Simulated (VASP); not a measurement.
# BAs (F-43m) in VASP: further runs

BAs is run at these levels: PBE; tasks: single point.

Everything below comes from runs of VASP 6.6.1. Logs are shortened: lines on timing, memory, paths and dates and some standing lists are left out, and cuts for length are marked.

**1. The cell of the first run**

It takes space group F-43m (No. 216, cubic). Conventional cell: a = 4.660 Å, b = 4.660 Å, c = 4.660 Å, α = 90.00°, β = 90.00°, γ = 90.00°. Within 2.7 Å of B (site symmetry -43m) lie 4 As at 2.02 Å. Within 2.7 Å of As (site symmetry -43m) lie 4 B at 2.02 Å.

**2. Single point, PBE (12.65 Å³/atom)**

The input, INCAR:

```
SYSTEM = BAs
ALGO = Normal
EDIFF = 1E-6
ENCUT = 500
GGA = PE
GGA_COMPAT = .FALSE.
ISIF = 2
ISMEAR = 0
LASPH = .TRUE.
LCHARG = .FALSE.
LREAL = .FALSE.
LWAVE = .FALSE.
NBANDS = 11
NELM = 120
PREC = Accurate
SIGMA = 0.02
```

The input, KPOINTS:

```
k-points
0
G
  14 14 14
  0 0 0
```

The input, POSCAR:

```
BAs
1.0
    0.0000000000      2.3301463435      2.3301463435
    2.3301463435      0.0000000000      2.3301463435
    2.3301463435      2.3301463435      0.0000000000
B As
1 1
Direct
    0.0000000000      0.0000000000      0.0000000000
    0.2500000000      0.2500000000      0.2500000000
```

Potentials or basis: VASP PAW PBE potentials, release 64 (B, As).

Run with:

```
cat potpaw_PBE.64/B/POTCAR potpaw_PBE.64/As/POTCAR > POTCAR
mpirun -np 1 vasp_std > vasp.out
```

OUTCAR:

```text
SYSTEM = BAs
   EDIFF = 1E-6
   ENCUT = 500
   GGA = PE
   ISIF = 2
   ISMEAR = 0
   LASPH = .TRUE.
   LREAL = .FALSE.
   NELM = 120
   PREC = Accurate

 ion  position               nearest neighbor table
   1  0.000  0.000  0.000-   2 2.02   2 2.02   2 2.02   2 2.02
   2  0.250  0.250  0.250-   1 2.02   1 2.02   1 2.02   1 2.02

  LATTYP: Found a face centered cubic cell.
 ALAT       =     4.6602926870

  Lattice vectors:

 A1 = (   0.0000000000,   2.3301463435,   2.3301463435)
 A2 = (   2.3301463435,   0.0000000000,   2.3301463435)
 A3 = (   2.3301463435,   2.3301463435,   0.0000000000)

Analysis of symmetry for initial positions (statically):
=====================================================================
 Subroutine PRICEL returns:
 Original cell was already a primitive cell.

 Routine SETGRP: Setting up the symmetry group for a
 face centered cubic supercell.

 Subroutine GETGRP returns: Found 24 space group operations
 (whereof 24 operations were pure point group operations)
 out of a pool of 48 trial point group operations.

The static configuration has the point symmetry T_d .

Analysis of symmetry for dynamics (positions and initial velocities):
=====================================================================
 Subroutine PRICEL returns:
 Original cell was already a primitive cell.

 Routine SETGRP: Setting up the symmetry group for a
 face centered cubic supercell.

 Subroutine GETGRP returns: Found 24 space group operations
 (whereof 24 operations were pure point group operations)
 out of a pool of 48 trial point group operations.

The dynamic configuration has the point symmetry T_d .

 Subroutine INISYM returns: Found 24 space group operations
 (whereof 24 operations are pure point group operations),
 and found     1 'primitive' translations

----------------------------------------------------------------------------------------

                                     Primitive cell

  volume of cell :      25.3034

  direct lattice vectors                    reciprocal lattice vectors
     0.000000000  2.330146344  2.330146344    -0.214578797  0.214578797  0.214578797
     2.330146344  0.000000000  2.330146344     0.214578797 -0.214578797  0.214578797
     2.330146344  2.330146344  0.000000000     0.214578797  0.214578797 -0.214578797

  length of vectors
     3.295324561  3.295324561  3.295324561     0.371661379  0.371661379  0.371661379

  position of ions in fractional coordinates (direct lattice)
     0.000000000  0.000000000  0.000000000
     0.250000000  0.250000000  0.250000000

  ion indices of the primitive-cell ions
   primitive index   ion index
                 1           1
                 2           2

----------------------------------------------------------------------------------------

 KPOINTS: k-points

Automatic generation of k-mesh.
 Grid dimensions read from file:
 generate k-points for:   14   14   14

 Generating k-lattice:

  Cartesian coordinates                     Fractional coordinates (reciprocal lattice)
    -0.015327057  0.015327057  0.015327057     0.071428571  0.000000000  0.000000000
     0.015327057 -0.015327057  0.015327057     0.000000000  0.071428571  0.000000000
     0.015327057  0.015327057 -0.015327057     0.000000000  0.000000000  0.071428571

  Length of vectors
     0.026547241  0.026547241  0.026547241

  Shift w.r.t. Gamma in fractional coordinates (k-lattice)
     0.000000000  0.000000000  0.000000000

 Subroutine IBZKPT returns following result:
 ===========================================

 Found    104 irreducible k-points:

 Following reciprocal coordinates:
            Coordinates               Weight
  0.000000  0.000000  0.000000      1.000000
  0.071429  0.000000  0.000000      8.000000
  0.142857  0.000000  0.000000      8.000000
  0.214286  0.000000  0.000000      8.000000
  0.285714  0.000000  0.000000      8.000000
  0.357143  0.000000  0.000000      8.000000
[... 16 lines left out ...]
  0.214286  0.142857  0.000000     24.000000
  0.285714  0.142857  0.000000     24.000000
 [... further k-points ...]
   k-points           NKPTS =    104   k-points in BZ     NKDIM =    104   number of bands    NBANDS=     11
   number of dos      NEDOS =    301   number of ions     NIONS =      2
   total plane-waves  NPLWV =  13824
   dimension x,y,z NGX =    24 NGY =   24 NGZ =   24
   dimension x,y,z NGXF=    48 NGYF=   48 NGZF=   48
   ions per type =               1   1
   NGX,Y,Z   is equivalent  to a cutoff of  12.11, 12.11, 12.11 a.u.
   NGXF,Y,Z  is equivalent  to a cutoff of  24.22, 24.22, 24.22 a.u.
 SYSTEM =  BAs
   PREC   = accura    normal or accurate (medium, high low for compatibility)
   ISTART =      0    job   : 0-new  1-cont  2-samecut
   ICHARG =      2    charge: 1-file 2-atom 10-const
   ISPIN  =      1    spin polarized calculation?
   LNONCOLLINEAR =      F non collinear calculations
   LSORBIT =      F    spin-orbit coupling
   LASPH  =      T    aspherical Exc in radial PAW
   ENCUT  =  500.0 eV  36.75 Ry    6.06 a.u.   6.01  6.01  6.01*2*pi/ulx,y,z
   NELM   =    120;   NELMIN=  2; NELMDL= -5     # of ELM steps
   EDIFF  = 0.1E-05   stopping-criterion for ELM
   LREAL  =      F    real-space projection
   EDIFFG = 0.1E-04   stopping-criterion for IOM
   NSW    =      0    number of steps for IOM
   IBRION =     -1    ionic relax: 0-MD 1-quasi-New 2-CG
   NFREE  =      0    steps in history (QN), initial steepest desc. (CG)
   ISIF   =      2    stress and relaxation
   ISYM   =      2    0-nonsym 1-usesym 2-fastsym
   POTIM  = 0.5000    time-step for ionic-motion
   TEBEG  =    0.0;   TEEND  =   0.0 temperature during run
   PSTRESS=    0.0 pullay stress
   NELECT =       8.0000    total number of electrons
   NUPDOWN=      -1.0000    fix difference up-down
   EMIN   =  10.00;   EMAX   =-10.00  energy-range for DOS
   EFERMI =   0.00;   METHOD = LEGACY
   ISMEAR =     0;   SIGMA  =   0.02  broadening in eV -4-tet -1-fermi 0-gaus
   EFERMI_NEDOS =   21; number of points for ismear=-14 and -15
   IALGO  =     38    algorithm
   IMIX   =      4    mixing-type and parameters
     AMIX     =   0.40;   BMIX     =  1.00
     AMIX_MAG =   1.60;   BMIX_MAG =  1.00
  volume/ion in A,a.u.               =      12.65        85.38
  Fermi-wavevector in a.u.,A,eV,Ry     =   1.115266  2.107546 16.923162  1.243817
  Thomas-Fermi vector in A             =   2.251869
   LORBIT       =      0    0 simple, 1 ext, 2 COOP (PROOUT), +10 PAW based schemes
   GGA     = PE    functional components
   LHFCALC =     F    Hartree Fock is set to
   AEXX    =    0.0000 exact exchange contribution
   IVDW    =     0    specifies the selected vdW correction
   LEPSILON=     F    determine dielectric tensor
   LRPA    =     F    only Hartree local field effects (RPA)
 non-spin polarized calculation
 Gauss-broadening in eV      SIGMA  =   0.02
  energy-cutoff  :      500.00
  volume of cell :       25.30
 maximum number of plane-waves:       654
   NGX = 13   NGY = 13   NGZ = 13

 number of electron       8.0000001 magnetization

 Free energy of the ion-electron system (eV)
  ---------------------------------------------------
  ext. energy  EPLUGINS =         0.00000000
  ---------------------------------------------------
  free energy    TOTEN  =       -11.29245709 eV

  energy without entropy =      -11.29245709  energy(sigma->0) =      -11.29245709

 E-fermi :   7.1585     XC(G=0): -10.9088

 val. band max:        6.9713673817   @ k =   0.0000   0.0000   0.0000
 cond. band min:       8.0840032519   @ k =   0.4286   0.4286   0.0000
 fundamental gap:      1.1126358702
 Fermi energy:         7.1585044524

 k-point     1 :       0.0000    0.0000    0.0000
  band No.  band energies     occupation
      1      -9.1301      2.00000
      2       6.9714      2.00000
      3       6.9714      2.00000
      4       6.9714      2.00000
      5      10.3458      0.00000
      6      10.3458      0.00000
      7      10.3458      0.00000
      8      12.6208      0.00000
      9      16.9340      0.00000
     10      20.2295      0.00000
     11      20.2295      0.00000

 k-point     2 :       0.0714    0.0000    0.0000
  band No.  band energies     occupation
      1      -9.0404      2.00000
      2       6.1445      2.00000
      3       6.7911      2.00000
      4       6.7911      2.00000
      5      10.5627      0.00000
      6      10.5815      0.00000
      7      10.5815      0.00000
      8      13.0029      0.00000
      9      17.3104      0.00000
     10      19.4446      0.00000
     11      19.4446      0.00000

 k-point     3 :       0.1429    0.0000    0.0000
  band No.  band energies     occupation
      1      -8.7730      2.00000
      2       4.4853      2.00000
      3       6.3844      2.00000
      4       6.3844      2.00000
      5      10.6383      0.00000
      6      11.1101      0.00000
      7      11.1101      0.00000
      8      13.9491      0.00000
      9      18.1926      0.00000
     10      18.6100      0.00000
     11      18.6100      0.00000

 k-point     4 :       0.2143    0.0000    0.0000
  band No.  band energies     occupation
      1      -8.3343      2.00000
      2       2.6737      2.00000
      3       5.9388      2.00000
      4       5.9388      2.00000
      5      10.5147      0.00000
      6      11.6193      0.00000
      7      11.6193      0.00000
      8      14.9606      0.00000
      9      18.2986      0.00000
     10      18.2986      0.00000
     11      18.6725      0.00000
[... 239 lines left out ...]
 k-point    22 :       0.1429    0.1429    0.0000
  band No.  band energies     occupation
      1      -8.6531      2.00000
      2       5.2225      2.00000
      3       5.4471      2.00000
      4       5.4471      2.00000
      5       9.4365      0.00000
      6      12.3793      0.00000
      7      12.3793      0.00000
      8      13.3112      0.00000
      9      17.1001      0.00000
     10      18.7707      0.00000
     11      20.7379      0.00000

 k-point    23 :       0.2143    0.1429    0.0000
  band No.  band energies     occupation
      1      -8.3294      2.00000
      2       3.7991      2.00000
      3       4.9721      2.00000
      4       5.2447      2.00000
      5       9.4556      0.00000
      6      12.6132      0.00000
      7      13.0834      0.00000
      8      13.4158      0.00000
      9      17.2327      0.00000
     10      19.7164      0.00000
     11      20.5609      0.00000

 k-point    24 :       0.2857    0.1429    0.0000
  band No.  band energies     occupation
      1      -7.8399      2.00000
      2       2.1461      2.00000
      3       4.6041      2.00000
      4       4.8214      2.00000
      5       9.8307      0.00000
      6      12.5383      0.00000
      7      13.5277      0.00000
      8      13.5682      0.00000
      9      17.9823      0.00000
     10      20.3663      0.00000
     11      20.5665      0.00000

 [... further k-points ...]

------------------------ aborting loop because EDIFF is reached ----------------------------------------

  FORCE on cell =-STRESS in cart. coord.  units (eV):
  Direction    XX          YY          ZZ          XY          YZ          ZX
  --------------------------------------------------------------------------------------
  -------------------------------------------------------------------------------------
  Total        2.5266967      2.5266967      2.5266967      0.0000000      0.0000000      0.0000000
  in kB      159.9867823    159.9867823    159.9867823      0.0000000      0.0000000      0.0000000
  external PRESSURE =     159.9867823 kB  Pullay stress =       0.0000000 kB

 VOLUME and BASIS-vectors are now :
 -----------------------------------------------------------------------------
  energy-cutoff  :      500.00
  volume of cell :       25.30
      direct lattice vectors                 reciprocal lattice vectors
     0.000000000  2.330146344  2.330146344    -0.214578797  0.214578797  0.214578797
     2.330146344  0.000000000  2.330146344     0.214578797 -0.214578797  0.214578797
     2.330146344  2.330146344  0.000000000     0.214578797  0.214578797 -0.214578797

 POSITION                                       TOTAL-FORCE (eV/Angst)
 -----------------------------------------------------------------------------------
      0.00000      0.00000      0.00000         0.000000      0.000000      0.000000
      1.16507      1.16507      1.16507        -0.000000     -0.000000     -0.000000
 -----------------------------------------------------------------------------------
    total drift:                                0.000000      0.000000      0.000000

  FREE ENERGIE OF THE ION-ELECTRON SYSTEM (eV)
  ---------------------------------------------------
  free  energy   TOTEN  =       -11.2924570874 eV

  energy  without entropy=      -11.2924570874  energy(sigma->0) =      -11.29245709
```

Run time: 8.9 s. Hardware: 1 thread of Intel Xeon 8481C, shared host; peak memory 0.15 GiB.

What came out:

```
Free energy            : -11.2925 eV
Pressure               : 16.0 GPa
Band gap on the k mesh : 1.11 eV (least direct gap 3.37 eV)
```

Levels at points of the mesh, in eV from the valence-band top:
```tsv
k point	band 1	band 2	band 3	band 4	band 5	band 6	band 7	band 8	band 9
(0.00, 0.00, 0.00)	-16.10	0.00	0.00	0.00	3.37	3.37	3.37	5.65	9.96
(0.50, 0.00, 0.00)	-12.95	-9.35	-1.95	-1.95	3.14	4.86	4.86	9.00	13.28
(0.50, 0.50, 0.00)	-11.51	-8.96	-4.40	-4.40	1.32	1.37	12.09	12.09	13.55
```

Caveat: the cell stands under pressure. PBE gaps usually lie below the measured ones, often by a third to a half.

[end of part 1 of 2]
